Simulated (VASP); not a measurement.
A run of VASP 6.6.1 is set up as follows.

INCAR

```
AGGAC = 1.0 ; AGGAX = 1.0
ALDAC = 0.0 ; ALDAX = 1.0
ALGO = Normal ; EDIFF = 1E-6
ENCUT = 520 ; GGA = B5
ISIF = 2 ; ISMEAR = -1
LASPH = T ; LCHARG = F
LREAL = F ; LWAVE = F
NBANDS = 20 ; NELM = 100
PREC = Accurate ; SIGMA = 0.05
```

Contents of KPOINTS:

```
k-points
0
Gamma
  6 6 3
```

Contents of POSCAR:

```
NaBe2Se2
1.0
    3.7159741129      0.0000000000      0.0000000000
   -1.8579870565      3.2181279816      0.0000000000
    0.0000000000      0.0000000000      8.1451725458
Na Be Se
1 2 2
Direct
    0.0000000000      0.0000000000      0.5000000000
    0.3333333333      0.6666666667      0.1459980286
    0.3333333333      0.6666666667      0.8540019714
    0.6666666667      0.3333333333      0.2294814720
    0.6666666667      0.3333333333      0.7705185280
```

Potentials or basis: VASP PAW PBE potentials, release 64 (Na_pv, Be, Se).

Command:

```sh
$ cat potpaw_PBE.64/Na_pv/POTCAR potpaw_PBE.64/Be/POTCAR potpaw_PBE.64/Se/POTCAR > POTCAR
$ mpirun -np 1 vasp_std > vasp.out
```

Problem. What does it give for the band gap on the k mesh?

Solution. Zero (an odd number of electrons rules out a gap without spin polarisation).

Problem. What does it give for the largest force?

Solution. 0.006 eV/Å.

Problem. What does it give for the pressure?

Solution. 0.1 GPa.

Forces on the atoms (eV/Å):
```
Na   0.000  0.000  0.000
Be   0.000  0.000  0.006
Be   0.000  0.000 -0.006
Se   0.000  0.000 -0.004
Se   0.000  0.000  0.004
```

Caveat: the PAW data sets were made with another functional, which shifts forces and pressure a little.

Timing: the BLYP single point behind this (5 atoms in its input) took 30 s of wall time on one MPI rank of Intel Xeon Platinum 8488C (Sapphire Rapids). The host was shared with other jobs.
